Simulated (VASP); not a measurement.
# ZnSe (I-4m2) in VASP: relaxation of the atoms with PBE

Aim: the relaxation of the atoms of ZnSe with PBE.

Program: VASP 6.6.1. These are calculated values, not measurements. Logs are shortened: lines on timing, memory, paths and dates and some standing lists are left out, and cuts for length are marked.

## Step 1: The cell of the first run

The structure is tetragonal, space group I-4m2 (No. 119). The conventional cell has a = 4.008 Å, b = 4.008 Å, c = 5.838 Å, α = 90.00°, β = 90.00°, γ = 90.00°. Zn (site symmetry -4m2) has 4 Se at 2.48 Å within 3.3 Å. Se (site symmetry -4m2) has 4 Zn at 2.48 Å within 3.3 Å.

## Step 2: Relaxation of the atoms, PBE (z stretched by +3 %)

Contents of INCAR:

```
SYSTEM = ZnSe
ALGO     = Normal         ! electronic algorithm
EDIFF    = 1E-7           ! SCF threshold, eV
EDIFFG   = -0.02          ! ionic threshold
ENCUT    = 450            ! plane-wave cutoff, eV
GGA      = PE             ! functional
GGA_COMPAT= .FALSE.      
IBRION   = 2              ! ionic algorithm
ISIF     = 2              ! what is computed and relaxed
ISMEAR   = -1             ! smearing method
LASPH    = .TRUE.         ! aspherical terms in the spheres
LCHARG   = .FALSE.        ! write CHGCAR
LREAL    = .FALSE.        ! projectors in reciprocal space
LWAVE    = .FALSE.        ! write WAVECAR
NELM     = 120            ! most SCF steps
NELMIN   = 4            
NSW      = 80             ! ionic steps
PREC     = Accurate       ! precision mode
SIGMA    = 0.02           ! smearing width, eV
```

Contents of KPOINTS:

```
k-points
0
G
  13 13 13
  0 0 0
```

Contents of POSCAR:

```
ZnSe
1.0
    0.0000000000      2.8338000000      2.9188140000
    2.8338000000      0.0000000000      2.9188140000
    2.8338000000      2.8338000000      0.0000000000
Zn Se
1 1
Direct
    0.0000000000      0.0000000000      0.0000000000
    0.2500000000      0.2500000000      0.2500000000
```

Potentials or basis: VASP PAW PBE potentials, release 64 (Zn, Se).

Started as:

```console
$ cat potpaw_PBE.64/Zn/POTCAR potpaw_PBE.64/Se/POTCAR > POTCAR
$ mpirun -np 1 vasp_std > vasp.out
```

OUTCAR:

```text
SYSTEM = ZnSe
   EDIFF = 1E-7
   EDIFFG = -0.02
   ENCUT = 450
   GGA = PE
   IBRION = 2
   ISIF = 2
   ISMEAR = -1
   LASPH = .TRUE.
   LREAL = .FALSE.
   NELM = 120
   NELMIN = 4
   NSW = 80
   PREC = Accurate

 ion  position               nearest neighbor table
   1  0.000  0.000  0.000-   2 2.48   2 2.48   2 2.48   2 2.48
   2  0.250  0.250  0.250-   1 2.48   1 2.48   1 2.48   1 2.48

  LATTYP: Found a body centered tetragonal cell.
 ALAT       =     4.0075983931
 C/A-ratio  =     1.4566399692

  Lattice vectors:

 A1 = (  -2.8338000000,   0.0000000000,   2.9188140000)
 A2 = (   2.8338000000,   0.0000000000,   2.9188140000)
 A3 = (   0.0000000000,   2.8338000000,  -2.9188140000)

Analysis of symmetry for initial positions (statically):
=====================================================================
 Subroutine PRICEL returns:
 Original cell was already a primitive cell.

 Routine SETGRP: Setting up the symmetry group for a
 body centered tetragonal supercell.

 Subroutine GETGRP returns: Found  8 space group operations
 (whereof  8 operations were pure point group operations)
 out of a pool of 16 trial point group operations.

The static configuration has the point symmetry D_2d.

Analysis of symmetry for dynamics (positions and initial velocities):
=====================================================================
 Subroutine PRICEL returns:
 Original cell was already a primitive cell.

 Routine SETGRP: Setting up the symmetry group for a
 body centered tetragonal supercell.

 Subroutine GETGRP returns: Found  8 space group operations
 (whereof  8 operations were pure point group operations)
 out of a pool of 16 trial point group operations.

The dynamic configuration has the point symmetry D_2d.

 Subroutine INISYM returns: Found  8 space group operations
 (whereof  8 operations are pure point group operations),
 and found     1 'primitive' translations

----------------------------------------------------------------------------------------

                                     Primitive cell

  volume of cell :      46.8786

  direct lattice vectors                    reciprocal lattice vectors
     0.000000000  2.833800000  2.918814000    -0.176441527  0.176441527  0.171302454
     2.833800000  0.000000000  2.918814000     0.176441527 -0.176441527  0.171302454
     2.833800000  2.833800000  0.000000000     0.176441527  0.176441527 -0.171302454

  length of vectors
     4.068156537  4.068156537  4.007598393     0.302667732  0.302667732  0.302667732

  position of ions in fractional coordinates (direct lattice)
     0.000000000  0.000000000  0.000000000
     0.250000000  0.250000000  0.250000000

  ion indices of the primitive-cell ions
   primitive index   ion index
                 1           1
                 2           2

----------------------------------------------------------------------------------------

 KPOINTS: k-points

Automatic generation of k-mesh.
 Grid dimensions read from file:
 generate k-points for:   13   13   13

 Generating k-lattice:

  Cartesian coordinates                     Fractional coordinates (reciprocal lattice)
    -0.013572425  0.013572425  0.013177112     0.076923077  0.000000000  0.000000000
     0.013572425 -0.013572425  0.013177112     0.000000000  0.076923077  0.000000000
     0.013572425  0.013572425 -0.013177112     0.000000000  0.000000000  0.076923077

  Length of vectors
     0.023282133  0.023282133  0.023282133

  Shift w.r.t. Gamma in fractional coordinates (k-lattice)
     0.000000000  0.000000000  0.000000000

 Subroutine IBZKPT returns following result:
 ===========================================

 Found    196 irreducible k-points:

 Following reciprocal coordinates:
            Coordinates               Weight
  0.000000  0.000000  0.000000      1.000000
  0.076923 -0.000000  0.000000      8.000000
  0.153846  0.000000  0.000000      8.000000
  0.230769  0.000000  0.000000      8.000000
  0.307692  0.000000  0.000000      8.000000
  0.384615 -0.000000  0.000000      8.000000
[... 16 lines left out ...]
  0.384615  0.153846  0.000000      8.000000
  0.461538  0.153846  0.000000      8.000000
 [... further k-points ...]
   k-points           NKPTS =    196   k-points in BZ     NKDIM =    196   number of bands    NBANDS=     13
   number of dos      NEDOS =    301   number of ions     NIONS =      2
   total plane-waves  NPLWV =  21952
   dimension x,y,z NGX =    28 NGY =   28 NGZ =   28
   dimension x,y,z NGXF=    56 NGYF=   56 NGZF=   56
   ions per type =               1   1
   NGX,Y,Z   is equivalent  to a cutoff of  11.44, 11.44, 11.62 a.u.
   NGXF,Y,Z  is equivalent  to a cutoff of  22.88, 22.88, 23.23 a.u.
 SYSTEM =  ZnSe
   PREC   = accura    normal or accurate (medium, high low for compatibility)
   ISTART =      0    job   : 0-new  1-cont  2-samecut
   ICHARG =      2    charge: 1-file 2-atom 10-const
   ISPIN  =      1    spin polarized calculation?
   LNONCOLLINEAR =      F non collinear calculations
   LSORBIT =      F    spin-orbit coupling
   LASPH  =      T    aspherical Exc in radial PAW
   ENCUT  =  450.0 eV  33.07 Ry    5.75 a.u.   7.04  7.04  6.93*2*pi/ulx,y,z
   NELM   =    120;   NELMIN=  4; NELMDL= -5     # of ELM steps
   EDIFF  = 0.1E-06   stopping-criterion for ELM
   LREAL  =      F    real-space projection
   EDIFFG = -.2E-01   stopping-criterion for IOM
   NSW    =     80    number of steps for IOM
   IBRION =      2    ionic relax: 0-MD 1-quasi-New 2-CG
   NFREE  =      1    steps in history (QN), initial steepest desc. (CG)
   ISIF   =      2    stress and relaxation
   ISYM   =      2    0-nonsym 1-usesym 2-fastsym
   POTIM  = 0.5000    time-step for ionic-motion
   TEBEG  =    0.0;   TEEND  =   0.0 temperature during run
   PSTRESS=    0.0 pullay stress
   NELECT =      18.0000    total number of electrons
   NUPDOWN=      -1.0000    fix difference up-down
   EMIN   =  10.00;   EMAX   =-10.00  energy-range for DOS
   EFERMI =   0.00;   METHOD = LEGACY
   ISMEAR =    -1;   SIGMA  =   0.02  broadening in eV -4-tet -1-fermi 0-gaus
   EFERMI_NEDOS =   21; number of points for ismear=-14 and -15
   IALGO  =     38    algorithm
   IMIX   =      4    mixing-type and parameters
     AMIX     =   0.40;   BMIX     =  1.00
     AMIX_MAG =   1.60;   BMIX_MAG =  1.00
  volume/ion in A,a.u.               =      23.44       158.18
  Fermi-wavevector in a.u.,A,eV,Ry     =   1.189892  2.248569 19.263700  1.415842
  Thomas-Fermi vector in A             =   2.325989
   LORBIT       =      0    0 simple, 1 ext, 2 COOP (PROOUT), +10 PAW based schemes
   GGA     = PE    functional components
   LHFCALC =     F    Hartree Fock is set to
   AEXX    =    0.0000 exact exchange contribution
   IVDW    =     0    specifies the selected vdW correction
   LEPSILON=     F    determine dielectric tensor
   LRPA    =     F    only Hartree local field effects (RPA)
 conjugate gradient relaxation of ions
 non-spin polarized calculation
  energy-cutoff  :      450.00
  volume of cell :       46.88
 maximum number of plane-waves:      1031
   NGX = 13   NGY = 13   NGZ = 13

 number of electron      18.0000018 magnetization

 Free energy of the ion-electron system (eV)
  ---------------------------------------------------
  ext. energy  EPLUGINS =         0.00000000
  ---------------------------------------------------
  free energy    TOTEN  =        -6.02905070 eV

  energy without entropy =       -6.02905070  energy(sigma->0) =       -6.02905070

 E-fermi :   1.7681     XC(G=0):  -9.1885

 val. band max:        1.3998575022   @ k =   0.0000   0.0000   0.0000
 cond. band min:       2.5315101519   @ k =   0.0000   0.0000   0.0000
 fundamental gap:      1.1316526497
 Fermi energy:         1.7681200511

 k-point     1 :       0.0000    0.0000    0.0000
  band No.  band energies     occupation
      1     -11.7091      2.00000
      2      -5.0870      2.00000
      3      -5.0737      2.00000
      4      -5.0737      2.00000
      5      -4.7376      2.00000
      6      -4.7338      2.00000
      7       1.2880      2.00000
      8       1.3999      2.00000
      9       1.3999      2.00000
     10       2.5315      0.00000
     11       7.1734      0.00000
     12       7.1734      0.00000
     13       7.1871      0.00000

 k-point     2 :       0.0769   -0.0000    0.0000
  band No.  band energies     occupation
      1     -11.6723      2.00000
      2      -5.0825      2.00000
      3      -5.0701      2.00000
      4      -5.0678      2.00000
      5      -4.7379      2.00000
      6      -4.7346      2.00000
      7       0.6998      2.00000
      8       1.2675      2.00000
      9       1.3457      2.00000
     10       3.0860      0.00000
     11       7.0998      0.00000
     12       7.2762      0.00000
     13       7.2894      0.00000

 k-point     3 :       0.1538    0.0000    0.0000
  band No.  band energies     occupation
      1     -11.5676      2.00000
      2      -5.0687      2.00000
      3      -5.0563      2.00000
      4      -5.0517      2.00000
      5      -4.7381      2.00000
      6      -4.7362      2.00000
      7      -0.3333      2.00000
      8       1.1058      2.00000
      9       1.2039      2.00000
     10       3.7357      0.00000
     11       7.1366      0.00000
     12       7.5297      0.00000
     13       7.5302      0.00000

 k-point     4 :       0.2308    0.0000    0.0000
  band No.  band energies     occupation
      1     -11.4118      2.00000
      2      -5.0444      2.00000
      3      -5.0305      2.00000
      4      -5.0248      2.00000
      5      -4.7365      2.00000
      6      -4.7358      2.00000
      7      -1.3636      2.00000
      8       0.8999      2.00000
      9       1.0208      2.00000
     10       4.0138      0.00000
     11       7.5596      0.00000
     12       7.7910      0.00000
     13       7.8060      0.00000

 k-point     5 :       0.3077    0.0000    0.0000
  band No.  band energies     occupation
      1     -11.2344      2.00000
      2      -5.0243      2.00000
      3      -5.0104      2.00000
      4      -4.9465      2.00000
      5      -4.7336      2.00000
      6      -4.7296      2.00000
      7      -2.3006      2.00000
      8       0.7006      2.00000
      9       0.8433      2.00000
     10       4.0041      0.00000
     11       7.7469      0.00000
     12       7.9158      0.00000
     13       8.5331      0.00000
[... 257 lines left out ...]
 k-point    22 :       0.3077    0.1538    0.0000
  band No.  band energies     occupation
      1     -11.2595      2.00000
      2      -5.0531      2.00000
      3      -4.9853      2.00000
      4      -4.9711      2.00000
      5      -4.7529      2.00000
      6      -4.7188      2.00000
      7      -1.8025      2.00000
      8       0.2906      2.00000
      9       0.4319      2.00000
     10       4.9891      0.00000
     11       6.4186      0.00000
     12       8.2581      0.00000
     13       8.7949      0.00000

 k-point    23 :       0.3846    0.1538    0.0000
  band No.  band energies     occupation
      1     -11.0978      2.00000
      2      -5.0208      2.00000
      3      -4.9676      2.00000
      4      -4.8961      2.00000
      5      -4.7336      2.00000
      6      -4.7165      2.00000
      7      -2.5525      2.00000
      8      -0.0380      2.00000
      9       0.3159      2.00000
     10       4.9745      0.00000
     11       6.8897      0.00000
     12       8.3995      0.00000
     13       8.8325      0.00000

 k-point    24 :       0.4615    0.1538    0.0000
  band No.  band energies     occupation
      1     -10.9676      2.00000
      2      -5.0042      2.00000
      3      -4.9586      2.00000
      4      -4.7921      2.00000
      5      -4.7173      2.00000
      6      -4.6717      2.00000
      7      -3.1701      2.00000
      8      -0.3201      2.00000
      9       0.2893      2.00000
     10       4.9269      0.00000
     11       7.0602      0.00000
     12       8.7096      0.00000
     13       9.1087      0.00000

 [... further k-points ...]

------------------------ aborting loop because EDIFF is reached ----------------------------------------

  FORCE on cell =-STRESS in cart. coord.  units (eV):
  Direction    XX          YY          ZZ          XY          YZ          ZX
  --------------------------------------------------------------------------------------
  -------------------------------------------------------------------------------------
  Total        0.2187054      0.2187054     -0.0933146      0.0000000      0.0000000      0.0000000
  in kB        7.4747270      7.4747270     -3.1892255      0.0000000      0.0000000      0.0000000
  external PRESSURE =       3.9200762 kB  Pullay stress =       0.0000000 kB

 VOLUME and BASIS-vectors are now :
 -----------------------------------------------------------------------------
  energy-cutoff  :      450.00
  volume of cell :       46.88
      direct lattice vectors                 reciprocal lattice vectors
     0.000000000  2.833800000  2.918814000    -0.176441527  0.176441527  0.171302454
     2.833800000  0.000000000  2.918814000     0.176441527 -0.176441527  0.171302454
     2.833800000  2.833800000  0.000000000     0.176441527  0.176441527 -0.171302454

 POSITION                                       TOTAL-FORCE (eV/Angst)
 -----------------------------------------------------------------------------------
      0.00000      0.00000      0.00000        -0.000000     -0.000000      0.000000
      1.41690      1.41690      1.45941         0.000000      0.000000     -0.000000
 -----------------------------------------------------------------------------------
    total drift:                               -0.000000     -0.000000      0.000002

  FREE ENERGIE OF THE ION-ELECTRON SYSTEM (eV)
  ---------------------------------------------------
  free  energy   TOTEN  =        -6.0290506998 eV

  energy  without entropy=       -6.0290506998  energy(sigma->0) =       -6.02905070

 reached required accuracy - stopping structural energy minimisation
```

Run time: 33 s. Hardware: 1 thread of AMD EPYC 9R45 (Zen 5), shared host; peak memory 0.21 GiB.

What came out:

| Item | Value |
| --- | --- |
| Free energy | -6.0291 eV |
| Pressure after relaxing | 0.4 GPa |
| Band gap on the k mesh | 1.13 eV |

Stress tensor (GPa, compression positive):
```
 0.75  0.00  0.00
 0.00  0.75  0.00
 0.00  0.00 -0.32
```

Final structure:
```
Zn Se
1.0
     0.00000    2.83380    2.91881
     2.83380    0.00000    2.91881
     2.83380    2.83380    0.00000
Zn Se
1 1
Direct
  0.00000 0.00000 0.00000
  0.25000 0.25000 0.25000
```

Caveat: the cell differs from its parent crystal (z stretched by +3 %).
